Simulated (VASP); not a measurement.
# NaLa in VASP: further runs

The runs below take NaLa through single point, relaxation of cell and atoms, with PBE, revPBE+D3(BJ).

Everything below comes from runs of VASP 6.6.1. Logs are shortened: lines on timing, memory, paths and dates and some standing lists are left out, and cuts for length are marked.

### Step 1. The cell of the first run

The typed cell holds 2 atoms: a = 3.606 Å, b = 3.606 Å, c = 6.484 Å, α = 90.00°, β = 90.00°, γ = 120.00°.

### Step 2. Single point, PBE (atoms moved at random)

File INCAR:

```
SYSTEM = NaLa
  PREC = Accurate
  ENCUT = 1130
  EDIFF = 1E-6
  ISMEAR = -1
  SIGMA = 0.05
  LREAL = .False.
  LASPH = .True.
  NELM = 200
  ALGO = Normal
  ISIF = 2
  LWAVE = .False.
  LCHARG = .True.
  GGA = PE
  LELF = .True.
  LVHAR = .True.
  NBANDS = 17
  GGA_COMPAT = .False.
  LMAXMIX = 6
```

File KPOINTS:

```
regular mesh
0
Gamma
  9 9 4
  0 0 0
```

File POSCAR:

```
NaLa
1.0
    3.6062507687      0.0000000000      0.0000000000
   -1.8031253843      3.1231047781      0.0000000000
    0.0000000000      0.0000000000      6.4837820000
La Na
1 1
Direct
    0.3370370000      0.6676150000      0.5045340000
    0.0054740000      0.0030290000      0.0062880000
```

Potentials or basis: VASP PAW PBE potentials, release 64 (La, Na_sv).

Run with:

```console
$ cat potpaw_PBE.64/La/POTCAR potpaw_PBE.64/Na_sv/POTCAR > POTCAR
$ mpirun -np 1 vasp_std > vasp.out
```

OUTCAR:

```text
SYSTEM = NaLa
   PREC = Accurate
   ENCUT = 1130
   EDIFF = 1E-6
   ISMEAR = -1
   LREAL = .False.
   LASPH = .True.
   NELM = 200
   ISIF = 2
   GGA = PE

 ion  position               nearest neighbor table
   1  0.337  0.668  0.505-
   2  0.005  0.003  0.006-

  LATTYP: Found a hexagonal cell.
 ALAT       =     3.6062507687
 C/A-ratio  =     1.7979287675

  Lattice vectors:

 A1 = (   3.6062507687,   0.0000000000,   0.0000000000)
 A2 = (  -1.8031253843,   3.1231047781,   0.0000000000)
 A3 = (   0.0000000000,   0.0000000000,   6.4837820000)

Analysis of symmetry for initial positions (statically):
=====================================================================
 Subroutine PRICEL returns:
 Original cell was already a primitive cell.

 Routine SETGRP: Setting up the symmetry group for a
 hexagonal supercell.

 Subroutine GETGRP returns: Found  1 space group operations
 (whereof  1 operations were pure point group operations)
 out of a pool of 24 trial point group operations.

The static configuration has the point symmetry C_1 .

Analysis of symmetry for dynamics (positions and initial velocities):
=====================================================================
 Subroutine PRICEL returns:
 Original cell was already a primitive cell.

 Routine SETGRP: Setting up the symmetry group for a
 hexagonal supercell.

 Subroutine GETGRP returns: Found  1 space group operations
 (whereof  1 operations were pure point group operations)
 out of a pool of 24 trial point group operations.

The dynamic configuration has the point symmetry C_1 .

 Subroutine INISYM returns: Found  1 space group operations
 (whereof  1 operations are pure point group operations),
 and found     1 'primitive' translations

----------------------------------------------------------------------------------------

                                     Primitive cell

  volume of cell :      73.0249

  direct lattice vectors                    reciprocal lattice vectors
     3.606250769  0.000000000  0.000000000     0.277296301  0.160097094  0.000000000
    -1.803125384  3.123104778  0.000000000     0.000000000  0.320194188  0.000000000
     0.000000000  0.000000000  6.483782000     0.000000000  0.000000000  0.154230972

  length of vectors
     3.606250769  3.606250769  6.483782000     0.320194188  0.320194188  0.154230972

  position of ions in fractional coordinates (direct lattice)
     0.337037000  0.667615000  0.504534000
     0.005474000  0.003029000  0.006288000

  ion indices of the primitive-cell ions
   primitive index   ion index
                 1           1
                 2           2

----------------------------------------------------------------------------------------

 KPOINTS: regular mesh

Automatic generation of k-mesh.
 Grid dimensions read from file:
 generate k-points for:    9    9    4

 Generating k-lattice:

  Cartesian coordinates                     Fractional coordinates (reciprocal lattice)
     0.030810700  0.017788566  0.000000000     0.111111111  0.000000000  0.000000000
     0.000000000  0.035577132  0.000000000     0.000000000  0.111111111  0.000000000
     0.000000000  0.000000000  0.038557743     0.000000000  0.000000000  0.250000000

  Length of vectors
     0.035577132  0.035577132  0.038557743

  Shift w.r.t. Gamma in fractional coordinates (k-lattice)
     0.000000000  0.000000000  0.000000000

 Subroutine IBZKPT returns following result:
 ===========================================

 Found    163 irreducible k-points:

 Following reciprocal coordinates:
            Coordinates               Weight
  0.000000  0.000000  0.000000      1.000000
  0.111111  0.000000  0.000000      2.000000
  0.000000  0.111111  0.000000      2.000000
 -0.111111  0.111111  0.000000      2.000000
  0.222222  0.000000  0.000000      2.000000
  0.000000  0.222222  0.000000      2.000000
[... 16 lines left out ...]
  0.333333  0.111111  0.000000      2.000000
 -0.111111  0.444444  0.000000      2.000000
 [... further k-points ...]
   k-points           NKPTS =    163   k-points in BZ     NKDIM =    163   number of bands    NBANDS=     17
   number of dos      NEDOS =    301   number of ions     NIONS =      2
   total plane-waves  NPLWV = 115200
   dimension x,y,z NGX =    40 NGY =   40 NGZ =   72
   dimension x,y,z NGXF=    80 NGYF=   80 NGZF=  144
   ions per type =               1   1
   NGX,Y,Z   is equivalent  to a cutoff of  18.44, 18.44, 18.46 a.u.
   NGXF,Y,Z  is equivalent  to a cutoff of  36.88, 36.88, 36.92 a.u.
 SYSTEM =  NaLa
   PREC   = accura    normal or accurate (medium, high low for compatibility)
   ISTART =      0    job   : 0-new  1-cont  2-samecut
   ICHARG =      2    charge: 1-file 2-atom 10-const
   ISPIN  =      1    spin polarized calculation?
   LNONCOLLINEAR =      F non collinear calculations
   LSORBIT =      F    spin-orbit coupling
   LASPH  =      T    aspherical Exc in radial PAW
   ENCUT  = 1130.0 eV  83.05 Ry    9.11 a.u.   9.88  9.88 17.77*2*pi/ulx,y,z
   NELM   =    200;   NELMIN=  2; NELMDL= -5     # of ELM steps
   EDIFF  = 0.1E-05   stopping-criterion for ELM
   LREAL  =      F    real-space projection
   EDIFFG = 0.1E-04   stopping-criterion for IOM
   NSW    =      0    number of steps for IOM
   IBRION =     -1    ionic relax: 0-MD 1-quasi-New 2-CG
   NFREE  =      0    steps in history (QN), initial steepest desc. (CG)
   ISIF   =      2    stress and relaxation
   ISYM   =      2    0-nonsym 1-usesym 2-fastsym
   POTIM  = 0.5000    time-step for ionic-motion
   TEBEG  =    0.0;   TEEND  =   0.0 temperature during run
   PSTRESS=    0.0 pullay stress
   NELECT =      20.0000    total number of electrons
   NUPDOWN=      -1.0000    fix difference up-down
   EMIN   =  10.00;   EMAX   =-10.00  energy-range for DOS
   EFERMI =   0.00;   METHOD = LEGACY
   ISMEAR =    -1;   SIGMA  =   0.05  broadening in eV -4-tet -1-fermi 0-gaus
   EFERMI_NEDOS =   21; number of points for ismear=-14 and -15
   IALGO  =     38    algorithm
   IMIX   =      4    mixing-type and parameters
     AMIX     =   0.40;   BMIX     =  1.00
     AMIX_MAG =   1.60;   BMIX_MAG =  1.00
  volume/ion in A,a.u.               =      36.51       246.40
  Fermi-wavevector in a.u.,A,eV,Ry     =   1.063150  2.009062 15.378500  1.130288
  Thomas-Fermi vector in A             =   2.198625
   LORBIT       =      0    0 simple, 1 ext, 2 COOP (PROOUT), +10 PAW based schemes
   GGA     = PE    functional components
   LHFCALC =     F    Hartree Fock is set to
   AEXX    =    0.0000 exact exchange contribution
   IVDW    =     0    specifies the selected vdW correction
   LEPSILON=     F    determine dielectric tensor
   LRPA    =     F    only Hartree local field effects (RPA)
 non-spin polarized calculation
  energy-cutoff  :     1130.00
  volume of cell :       73.02
 maximum number of plane-waves:      6330
   NGX = 19   NGY = 19   NGZ = 35

 number of electron      19.9999999 magnetization

 Free energy of the ion-electron system (eV)
  ---------------------------------------------------
  ext. energy  EPLUGINS =         0.00000000
  ---------------------------------------------------
  free energy    TOTEN  =        -5.85015154 eV

  energy without entropy =       -5.82492559  energy(sigma->0) =       -5.83753856

 E-fermi :   4.3061     XC(G=0):  -8.1187

 val. band max:        4.2777851098   @ k =  -0.2222  -0.4444   0.2500
 cond. band min:       4.3306184213   @ k =   0.0000   0.0000   0.5000
 fundamental gap:      0.0528333116
 Fermi energy:         4.3060857377

 k-point     1 :       0.0000    0.0000    0.0000
  band No.  band energies     occupation
      1     -48.2014      2.00000
      2     -28.7991      2.00000
      3     -20.1171      2.00000
      4     -20.1133      2.00000
      5     -20.1129      2.00000
      6     -12.5834      2.00000
[... 9 lines left out ...]
     16       6.0582      0.00000
     17       6.1724      0.00000

 k-point     2 :       0.1111    0.0000    0.0000
  band No.  band energies     occupation
      1     -48.2011      2.00000
      2     -28.7769      2.00000
      3     -20.1176      2.00000
      4     -20.1162      2.00000
      5     -20.1143      2.00000
      6     -12.5560      2.00000
[... 9 lines left out ...]
     16       6.0135      0.00000
     17       6.1574      0.00000

 k-point     3 :       0.0000    0.1111    0.0000
  band No.  band energies     occupation
      1     -48.2011      2.00000
      2     -28.7769      2.00000
      3     -20.1179      2.00000
      4     -20.1162      2.00000
      5     -20.1140      2.00000
      6     -12.5560      2.00000
[... 9 lines left out ...]
     16       6.0135      0.00000
     17       6.1672      0.00000

 k-point     4 :      -0.1111    0.1111    0.0000
  band No.  band energies     occupation
      1     -48.2011      2.00000
      2     -28.7769      2.00000
      3     -20.1177      2.00000
      4     -20.1162      2.00000
      5     -20.1142      2.00000
      6     -12.5560      2.00000
[... 9 lines left out ...]
     16       6.0135      0.00000
     17       6.1352      0.00000

 k-point     5 :       0.2222    0.0000    0.0000
  band No.  band energies     occupation
      1     -48.2005      2.00000
      2     -28.7201      2.00000
      3     -20.1296      2.00000
      4     -20.1172      2.00000
      5     -20.1143      2.00000
      6     -12.4854      2.00000
[... 9 lines left out ...]
     16       6.0766      0.00000
     17       6.1214      0.00000

 k-point     6 :       0.0000    0.2222    0.0000
  band No.  band energies     occupation
      1     -48.2005      2.00000
      2     -28.7201      2.00000
      3     -20.1299      2.00000
      4     -20.1169      2.00000
      5     -20.1143      2.00000
      6     -12.4854      2.00000
[... 9 lines left out ...]
     16       6.0766      0.00000
     17       6.1173      0.00000

 k-point     7 :      -0.2222    0.2222    0.0000
  band No.  band energies     occupation
      1     -48.2005      2.00000
      2     -28.7201      2.00000
      3     -20.1297      2.00000
      4     -20.1171      2.00000
      5     -20.1143      2.00000
      6     -12.4854      2.00000
[... 9 lines left out ...]
     16       6.0766      0.00000
     17       6.1143      0.00000

 k-point     8 :       0.3333    0.0000    0.0000
  band No.  band energies     occupation
      1     -48.1998      2.00000
      2     -28.6542      2.00000
      3     -20.1431      2.00000
      4     -20.1204      2.00000
      5     -20.1122      2.00000
      6     -12.8004      2.00000
[... 9 lines left out ...]
     16       6.1107      0.00000
     17       6.1703      0.00000
[... 203 lines left out ...]
      1     -48.2000      2.00000
      2     -28.6759      2.00000
      3     -20.1373      2.00000
      4     -20.1207      2.00000
      5     -20.1129      2.00000
      6     -12.6044      2.00000
[... 9 lines left out ...]
     16       6.1126      0.00000
     17       6.1508      0.00000

 k-point    20 :      -0.2222    0.3333    0.0000
  band No.  band energies     occupation
      1     -48.2000      2.00000
      2     -28.6759      2.00000
      3     -20.1375      2.00000
      4     -20.1205      2.00000
      5     -20.1129      2.00000
      6     -12.6045      2.00000
[... 9 lines left out ...]
     16       6.1127      0.00000
     17       6.1540      0.00000

 k-point    21 :       0.1111    0.2222    0.0000
  band No.  band energies     occupation
      1     -48.2000      2.00000
      2     -28.6759      2.00000
      3     -20.1376      2.00000
      4     -20.1205      2.00000
      5     -20.1129      2.00000
      6     -12.6044      2.00000
[... 9 lines left out ...]
     16       6.1126      0.00000
     17       6.1594      0.00000

 k-point    22 :       0.3333   -0.1111    0.0000
  band No.  band energies     occupation
      1     -48.2000      2.00000
      2     -28.6759      2.00000
      3     -20.1373      2.00000
      4     -20.1208      2.00000
      5     -20.1129      2.00000
      6     -12.6044      2.00000
[... 9 lines left out ...]
     16       6.1127      0.00000
     17       6.1554      0.00000

 k-point    23 :       0.3333    0.1111    0.0000
  band No.  band energies     occupation
      1     -48.1994      2.00000
      2     -28.6207      2.00000
      3     -20.1476      2.00000
      4     -20.1243      2.00000
      5     -20.1111      2.00000
      6     -12.9429      2.00000
[... 9 lines left out ...]
     16       6.1167      0.00000
     17       6.2002      0.00000

 k-point    24 :      -0.1111    0.4444    0.0000
  band No.  band energies     occupation
      1     -48.1994      2.00000
      2     -28.6207      2.00000
      3     -20.1479      2.00000
      4     -20.1240      2.00000
      5     -20.1111      2.00000
      6     -12.9429      2.00000
[... 9 lines left out ...]
     16       6.1166      0.00000
     17       6.2071      0.00000

 [... further k-points ...]

------------------------ aborting loop because EDIFF is reached ----------------------------------------

  FORCE on cell =-STRESS in cart. coord.  units (eV):
  Direction    XX          YY          ZZ          XY          YZ          ZX
  --------------------------------------------------------------------------------------
  -------------------------------------------------------------------------------------
  Total       -0.1256141     -0.1155070     -0.0451144     -0.0020187      0.0000737      0.0000388
  in kB       -2.7559933     -2.5342411     -0.9898160     -0.0442911      0.0016167      0.0008505
  external PRESSURE =      -2.0933501 kB  Pullay stress =       0.0000000 kB

 VOLUME and BASIS-vectors are now :
 -----------------------------------------------------------------------------
  energy-cutoff  :     1130.00
  volume of cell :       73.02
      direct lattice vectors                 reciprocal lattice vectors
     3.606250769  0.000000000  0.000000000     0.277296301  0.160097094  0.000000000
    -1.803125384  3.123104778  0.000000000     0.000000000  0.320194188  0.000000000
     0.000000000  0.000000000  6.483782000     0.000000000  0.000000000  0.154230972

 POSITION                                       TOTAL-FORCE (eV/Angst)
 -----------------------------------------------------------------------------------
      0.01165      2.08503      3.27129         0.000711      0.001644      0.015852
      0.01428      0.00946      0.04077        -0.000711     -0.001644     -0.015852
 -----------------------------------------------------------------------------------
    total drift:                               -0.000299     -0.000091     -0.000421

  FREE ENERGIE OF THE ION-ELECTRON SYSTEM (eV)
  ---------------------------------------------------
  free  energy   TOTEN  =        -5.8501515360 eV

  energy  without entropy=       -5.8249255933  energy(sigma->0) =       -5.83753856
```

Wall time 9.2 min (1 thread of Intel Xeon Platinum 8259CL at 2.50GHz (Skylake/Cascade Lake), shared host); peak memory 0.9 GiB.

What came out:

* Free energy: -5.8502 eV
* Pressure: -0.2 GPa
* Largest force: 0.016 eV/Å
* Band gap on the k mesh: zero (bands 10 and 11 overlap by 0.55 eV)

Forces on the atoms (eV/Å):
```
La   0.001  0.002  0.016
Na  -0.001 -0.002 -0.016
```

Stress tensor (GPa, compression positive):
```
-0.28  0.00  0.00
 0.00 -0.25  0.00
 0.00  0.00 -0.10
```

Caveat: the cell differs from its parent crystal (atoms moved at random); spin-orbit coupling is left out, which moves the levels of the heavy elements.

### Step 3. Relaxation of cell and atoms, revPBE+D3(BJ), non-collinear spin, zero start, spin-orbit coupling (39.43 Å³/atom)

This run uses another cell than the first one, of 39.43 Å³/atom.

File INCAR:

```
SYSTEM = NaLa
ALGO     = Normal         ! electronic algorithm
EDIFF    = 1E-6           ! SCF threshold, eV
EDIFFG   = -0.005         ! ionic threshold
ENCUT    = 600            ! plane-wave cutoff, eV
GGA      = RE             ! functional
GGA_COMPAT= .FALSE.      
IBRION   = 2              ! ionic algorithm
ISIF     = 3              ! what is computed and relaxed
ISMEAR   = 1              ! smearing method
IVDW     = 12             ! dispersion correction
LASPH    = .TRUE.         ! aspherical terms in the spheres
LCHARG   = .FALSE.        ! write CHGCAR
LMAXMIX  = 6              ! l up to which the mixer works
LORBIT   = 11             ! projections on sites
LORBMOM  = .TRUE.       
LREAL    = .FALSE.        ! projectors in reciprocal space
LSORBIT  = .TRUE.         ! spin-orbit coupling
LWAVE    = .FALSE.        ! write WAVECAR
MAGMOM   = 0 0 0 0 0 0    ! initial moments
NELM     = 150            ! most SCF steps
NSW      = 80             ! ionic steps
PREC     = Accurate       ! precision mode
SIGMA    = 0.2            ! smearing width, eV
```

File KPOINTS:

```
k-points
0
G
  7 7 3
  0 0 0
```

File POSCAR:

```
NaLa
1.0
    3.6999612433      0.0000000000      0.0000000000
   -1.8499806216      3.2042604297      0.0000000000
    0.0000000000      0.0000000000      6.6522667581
La Na
1 1
Direct
    0.3333333333      0.6666666667      0.5000000000
    0.0000000000      0.0000000000      0.0000000000
```

Potentials or basis: VASP PAW PBE potentials, release 64 (La, Na_pv).

Run with:

```console
$ cat potpaw_PBE.64/La/POTCAR potpaw_PBE.64/Na_pv/POTCAR > POTCAR
$ mpirun -np 1 vasp_ncl > vasp.out
```

Run time: 14 min. Hardware: 1 thread of Intel Xeon Platinum 8488C (Sapphire Rapids), shared host; peak memory 0.48 GiB.

It converged, with:

| Item | Value |
| --- | --- |
| Free energy | -6.7682 eV |
| Relaxed volume | 33.00 Å³/atom |
| Relaxed cell | a = 3.481 Å, b = 3.481 Å, c = 6.289 Å, α = 90.00°, β = 90.00°, γ = 120.00° |
| Space group after relaxing (to 0.1 Å) | P-6m2 (No. 187) |
| Energy gained by relaxing | 61.8 meV/atom |
| Ionic steps | 7 |
| Pressure after relaxing | 0.0 GPa |
| Net moment | 0.00 μB per cell |
| Valence electrons inside the program's atomic spheres | La 8.66; Na 6.09 |
| Dispersion energy per atom | -0.519 eV |

Step by step:
| step | energy change (eV) | largest force (eV/Å) | pressure (GPa) | volume (Å³) |
| --- | --- | --- | --- | --- |
| 1 | 0.0000 | 0.0000 | -2.67 | 78.87 |
| 2 | -0.0971 | 0.0000 | -1.47 | 71.60 |
| 3 | -0.1226 | 0.0000 | -0.13 | 66.59 |
| 4 | -0.1226 | 0.0000 | 0.02 | 66.27 |
| 5 | -0.1232 | 0.0000 | 0.03 | 66.16 |
| 6 | -0.1235 | 0.0000 | 0.07 | 65.93 |
| 7 | -0.1235 | 0.0000 | 0.01 | 66.00 |

Final structure:
```
La Na
1.0
     3.48102    0.00000    0.00000
    -1.74051    3.01465    0.00000
     0.00000    0.00000    6.28914
La Na
1 1
Direct
  0.33333 0.66667 0.50000
  0.00000 0.00000 0.00000
```

Moments on the atoms (μB; x, y, z):
```
La  0.00 0.00 0.00
Na  0.00 0.00 0.00
```

Caveat: the volume moved by over 15 % at a fixed basis, so the end points are rough; the PAW data sets were made with another functional, which shifts forces and pressure a little.

The gap in the log of VASP goes by the Fermi energy; the results here count the filled bands.